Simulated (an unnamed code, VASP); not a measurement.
**Two plane-wave programs on Sc**

```
Sc
1.0
     2.65701   -2.65048    0.00000
     2.65701    2.65048    0.00000
     0.00000    0.00000    7.00249
Sc
4
Direct
  0.24996 0.75004 0.87499
  0.74996 0.25004 0.62501
  0.25004 0.74996 0.37499
  0.75004 0.24996 0.12501
```

Alike in both runs: functional PBE; k mesh 4 × 4 × 2; occupations gaussian, width 0.1 eV; no spin polarisation.

The unnamed code relaxed the structure, and its values are those at the end. VASP's run is a single point on that final structure, the one shown.

|  | VASP | unnamed code |
| --- | --- | --- |
| version | VASP 6.6.1 | unnamed code |
| potentials or method | VASP PAW PBE potentials, release 64 (Sc_sv) | scalar-relativistic, plane waves, PAW |
| plane-wave cutoff (eV) | 520 | 420 |
| valence electrons in the cell | 44 | 44 |

```csv
,VASP,unnamed code,unnamed code less VASP
gap on the k mesh at the Fermi level (eV),none,none,-
pressure (GPa),0.0,0.0,-0.03
```

A gap of «none» marks a metal or a gap that the smearing closes.

The k mesh is coarse, so the values compare programs but aren't converged.
